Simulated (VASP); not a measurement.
# AlGa14As16 (a cell with a defect) in VASP: single point with PBE

Aim: the single point of AlGa14As16 (a cell with a defect) with PBE.

Everything below comes from runs of VASP 6.6.1. Logs are shortened: lines on timing, memory, paths and dates and some standing lists are left out, and cuts for length are marked.

**1. The cell of the first run**

The cell holds a defect, 31 atoms: a = 9.812 Å, b = 9.812 Å, c = 9.812 Å, α = 109.47°, β = 109.47°, γ = 109.47°.

**2. Single point, PBE**

Contents of INCAR:

```
SYSTEM = AlGa14As16
  ALGO = Normal
  EDIFF = 1E-6
  ENCUT = 400
  GGA = PE
  GGA_COMPAT = .FALSE.
  ISIF = 2
  ISMEAR = -1
  LASPH = .TRUE.
  LCHARG = .FALSE.
  LREAL = Auto
  LWAVE = .FALSE.
  NBANDS = 154
  NELECT = 268.0
  NELM = 120
  PREC = Accurate
  SIGMA = 0.01
```

Contents of KPOINTS:

```
Automatic mesh
0
Gamma
  2 2 2
  0.5 0.5 0.5
```

Contents of POSCAR:

```
AlGa14As16
1.0
   -5.6649742000      5.6649742000     -5.6649742000
    5.6649742000      5.6649742000      5.6649742000
    5.6649742000     -5.6649742000     -5.6649742000
Al Ga As
1 14 16
Direct
    0.0667715900      0.0671529200      0.2452396800
    0.0033945100      0.2340885200      0.7364277300
    0.0085647800      0.4914319200      0.5035829700
   -0.0017839000      0.7298598500      0.2487234200
    0.2339402700      0.0027607500      0.7363165000
    0.2593122100      0.5100599400      0.2480133900
    0.2363544900      0.7531596900     -0.0076688000
    0.4914840900      0.0087053600      0.5039352800
    0.5101068400      0.2593300300      0.2480401500
    0.5026309700      0.5025367600     -0.0147385300
    0.5142482200      0.7451174200      0.7589405100
    0.7291766300     -0.0023628000      0.2485178800
    0.7532370400      0.2366248500     -0.0075006300
    0.7451427500      0.5139779400      0.7592326200
    0.7654852500      0.7653396900      0.5107019400
    0.0030879200      0.0030119900      0.7807233800
    0.0036898400      0.2303253700      0.4785446500
    0.0009831200      0.4854365300      0.2482438400
   -0.0004623200      0.7718094800      0.0169933200
    0.2307555200      0.0044046200      0.4791705300
    0.2758131500      0.2759379400      0.2479797200
    0.2484406100      0.5041853300     -0.0108610100
    0.2576185300      0.7574985500      0.7478630100
    0.4850901300      0.0008657400      0.2482917600
    0.5040551600      0.2483156400     -0.0109052200
    0.4699877500      0.4699150300      0.7150770600
    0.5072125000      0.7628065100      0.5066472200
    0.7714504400     -0.0003998000      0.0170988000
    0.7578692400      0.2575586400      0.7479630200
    0.7627899100      0.5071010800      0.5067732100
    0.7473777400      0.7472358400      0.2479287800
```

Potentials or basis: VASP PAW PBE potentials, release 64 (Al, Ga_d, As).

Run with:

```sh
> cat potpaw_PBE.64/Al/POTCAR potpaw_PBE.64/Ga_d/POTCAR potpaw_PBE.64/As/POTCAR > POTCAR
> mpirun -np 1 vasp_std > vasp.out
```

OUTCAR:

```text
SYSTEM = AlGa14As16
   EDIFF = 1E-6
   ENCUT = 400
   GGA = PE
   ISIF = 2
   ISMEAR = -1
   LASPH = .TRUE.
   LREAL = Auto
   NELECT = 268.0
   NELM = 120
   PREC = Accurate

 ion  position               nearest neighbor table
   1  0.067  0.067  0.245-  21 2.35  28 2.69  19 2.69  17 2.71  20 2.72
   2  0.003  0.234  0.736-  16 2.45  17 2.52  22 2.52  29 2.53
   3  0.009  0.491  0.504-  18 2.46  17 2.47  30 2.48  23 2.49
   4  0.998  0.730  0.249-  18 2.41  20 2.44  19 2.45  31 2.52
   5  0.234  0.003  0.736-  16 2.45  20 2.52  25 2.52  23 2.53
   6  0.259  0.510  0.248-  21 2.36  18 2.47  27 2.48  22 2.49
   7  0.236  0.753  0.992-  24 2.46  19 2.47  22 2.48  23 2.49
   8  0.491  0.009  0.504-  24 2.46  20 2.47  27 2.48  29 2.49
   9  0.510  0.259  0.248-  21 2.36  24 2.47  30 2.48  25 2.49
  10  0.503  0.503  0.985-  26 2.46  31 2.47  25 2.51  22 2.51
  11  0.514  0.745  0.759-  26 2.45  28 2.52  27 2.52  23 2.53
  12  0.729  0.998  0.249-  24 2.41  17 2.44  28 2.45  31 2.52
  13  0.753  0.237  0.992-  18 2.46  28 2.47  25 2.48  29 2.49
  14  0.745  0.514  0.759-  26 2.45  19 2.52  30 2.52  29 2.53
  15  0.765  0.765  0.511-  16 2.46  31 2.47  30 2.51  27 2.51
  16  0.003  0.003  0.781-   5 2.45   2 2.45  15 2.46
  17  0.004  0.230  0.479-  12 2.44   3 2.47   2 2.52   1 2.71
  18  0.001  0.485  0.248-   4 2.41  13 2.46   3 2.46   6 2.47
  19  1.000  0.772  0.017-   4 2.45   7 2.47  14 2.52   1 2.69
  20  0.231  0.004  0.479-   4 2.44   8 2.47   5 2.52   1 2.72
  21  0.276  0.276  0.248-   1 2.35   6 2.36   9 2.36
  22  0.248  0.504  0.989-   7 2.48   6 2.49  10 2.51   2 2.52
  23  0.258  0.757  0.748-   7 2.49   3 2.49   5 2.53  11 2.53
  24  0.485  0.001  0.248-  12 2.41   7 2.46   8 2.46   9 2.47
  25  0.504  0.248  0.989-  13 2.48   9 2.49  10 2.51   5 2.52
  26  0.470  0.470  0.715-  14 2.45  11 2.45  10 2.46
  27  0.507  0.763  0.507-   8 2.48   6 2.48  15 2.51  11 2.52
  28  0.771  1.000  0.017-  12 2.45  13 2.47  11 2.52   1 2.69
  29  0.758  0.258  0.748-  13 2.49   8 2.49  14 2.53   2 2.53
  30  0.763  0.507  0.507-   3 2.48   9 2.48  15 2.51  14 2.52
  31  0.747  0.747  0.248-  10 2.47  15 2.47  12 2.52   4 2.52

  LATTYP: Found a body centered cubic cell.
 ALAT       =    11.3299484000

  Lattice vectors:

 A1 = (  -5.6649742000,   5.6649742000,  -5.6649742000)
 A2 = (   5.6649742000,   5.6649742000,   5.6649742000)
 A3 = (   5.6649742000,  -5.6649742000,  -5.6649742000)

Analysis of symmetry for initial positions (statically):
=====================================================================
 Subroutine PRICEL returns:
 Original cell was already a primitive cell.

[... 163 lines left out ...]
   NFREE  =      0    steps in history (QN), initial steepest desc. (CG)
   ISIF   =      2    stress and relaxation
   ISYM   =      2    0-nonsym 1-usesym 2-fastsym
   POTIM  = 0.5000    time-step for ionic-motion
   TEBEG  =    0.0;   TEEND  =   0.0 temperature during run
   PSTRESS=    0.0 pullay stress
   NELECT =     268.0000    total number of electrons
   NUPDOWN=      -1.0000    fix difference up-down
   EMIN   =  10.00;   EMAX   =-10.00  energy-range for DOS
   EFERMI =   0.00;   METHOD = LEGACY
   ISMEAR =    -1;   SIGMA  =   0.01  broadening in eV -4-tet -1-fermi 0-gaus
   EFERMI_NEDOS =   21; number of points for ismear=-14 and -15
   IALGO  =     38    algorithm
   IMIX   =      4    mixing-type and parameters
     AMIX     =   0.40;   BMIX     =  1.00
     AMIX_MAG =   1.60;   BMIX_MAG =  1.00
  volume/ion in A,a.u.               =      23.46       158.30
  Fermi-wavevector in a.u.,A,eV,Ry     =   1.173731  2.218030 18.743984  1.377644
  Thomas-Fermi vector in A             =   2.310139
   LORBIT       =      0    0 simple, 1 ext, 2 COOP (PROOUT), +10 PAW based schemes
   GGA     = PE    functional components
   LHFCALC =     F    Hartree Fock is set to
   AEXX    =    0.0000 exact exchange contribution
   IVDW    =     0    specifies the selected vdW correction
   LEPSILON=     F    determine dielectric tensor
   LRPA    =     F    only Hartree local field effects (RPA)
 non-spin polarized calculation
  energy-cutoff  :      400.00
  volume of cell :      727.20
 maximum number of plane-waves:     13258
   NGX = 31   NGY = 31   NGZ = 31

 number of electron     267.9999998 magnetization

 Free energy of the ion-electron system (eV)
  ---------------------------------------------------
  ext. energy  EPLUGINS =         0.00000000
  ---------------------------------------------------
  free energy    TOTEN  =      -114.87919744 eV

  energy without entropy =     -114.87919744  energy(sigma->0) =     -114.87919744

 E-fermi :   4.2668     XC(G=0):  -9.5082

 val. band max:        4.0398493869   @ k =   0.2500   0.2500   0.2500
 cond. band min:       4.4937595498   @ k =   0.2500   0.2500   0.2500
 fundamental gap:      0.4539101629
 Fermi energy:         4.2668033653

 k-point     1 :       0.2500    0.2500    0.2500
  band No.  band energies     occupation
      1     -11.3283      2.00000
      2     -11.3243      2.00000
      3     -11.2882      2.00000
      4     -11.2876      2.00000
      5     -11.2744      2.00000
      6     -11.2730      2.00000
[... 585 lines left out ...]
    145       6.4948      0.00000
    146       6.5979      0.00000
 [bands above 146 left out]

------------------------ aborting loop because EDIFF is reached ----------------------------------------

  FORCE on cell =-STRESS in cart. coord.  units (eV):
  Direction    XX          YY          ZZ          XY          YZ          ZX
  --------------------------------------------------------------------------------------
  -------------------------------------------------------------------------------------
  Total       27.0068709     35.3063329     27.0360610     -0.0274250      0.0285669      2.0252632
  in kB       59.5019297     77.7874248     59.5662417     -0.0604231      0.0629389      4.4620892
  external PRESSURE =      65.6185321 kB  Pullay stress =       0.0000000 kB

 VOLUME and BASIS-vectors are now :
 -----------------------------------------------------------------------------
  energy-cutoff  :      400.00
  volume of cell :      727.20
      direct lattice vectors                 reciprocal lattice vectors
    -5.664974200  5.664974200 -5.664974200     0.000000000  0.088261655 -0.088261655
     5.664974200  5.664974200  5.664974200     0.088261655  0.088261655  0.000000000
     5.664974200 -5.664974200 -5.664974200     0.088261655  0.000000000 -0.088261655

 POSITION                                       TOTAL-FORCE (eV/Angst)
 -----------------------------------------------------------------------------------
      1.39144     -0.63060     -1.38712        -0.004440     -0.067154      0.000201
      5.47872     -2.82651     -2.86497        -0.034305     -0.010401      0.023102
      5.58821     -0.02032     -0.11735         0.007744     -0.016729     -0.010185
     -0.11122      8.38049     -2.92924        -0.000570     -0.064530     -0.001208
      2.86159     -2.83031     -5.48084        -0.014904     -0.001059      0.031781
      2.82547      2.95348      0.01549         0.079773      0.095301      0.094111
[... 23 lines left out ...]
      1.42239      4.32304     -4.31933         0.020832     -0.008512      0.016237
      1.40371      7.06244     -1.40531         0.004234      0.053418     -0.002618
 -----------------------------------------------------------------------------------
    total drift:                               -0.003116     -0.017777      0.011751

  FREE ENERGIE OF THE ION-ELECTRON SYSTEM (eV)
  ---------------------------------------------------
  free  energy   TOTEN  =      -114.8791974430 eV

  energy  without entropy=     -114.8791974429  energy(sigma->0) =     -114.87919744
```

It took 16 min on 1 thread of Intel Xeon Platinum 8259CL at 2.50GHz (Skylake/Cascade Lake), shared host; peak memory 0.66 GiB.

Results:

- Free energy: -114.8792 eV
- Largest force: 0.196 eV/Å

Forces on the atoms (eV/Å):
```
Al  -0.004 -0.067  0.000
Ga  -0.034 -0.010  0.023
Ga   0.008 -0.017 -0.010
Ga  -0.001 -0.065 -0.001
Ga  -0.015 -0.001  0.032
Ga   0.080  0.095  0.094
Ga  -0.001 -0.016  0.009
Ga   0.005 -0.011 -0.006
Ga  -0.087  0.086 -0.073
Ga  -0.026  0.033  0.028
Ga   0.017 -0.013 -0.037
Ga  -0.002 -0.062  0.002
Ga  -0.013 -0.018  0.003
Ga   0.033 -0.002 -0.012
Ga   0.028  0.031 -0.025
As   0.098 -0.139 -0.098
As   0.077  0.101 -0.131
As  -0.002 -0.029 -0.010
As  -0.069  0.109  0.132
As   0.124  0.097 -0.067
As  -0.001 -0.169 -0.019
As  -0.011 -0.015 -0.021
As  -0.005  0.058  0.008
As   0.012 -0.033  0.008
As   0.015 -0.017  0.011
As  -0.098 -0.132  0.099
As  -0.020 -0.005 -0.018
As  -0.126  0.110  0.064
As  -0.004  0.054  0.004
As   0.021 -0.009  0.016
As   0.004  0.053 -0.003
```

Caveat: the cell carries a net charge on a neutralising background, which shifts energy and pressure; the cell is charged against a uniform background, so pressure and absolute levels hang on convention.
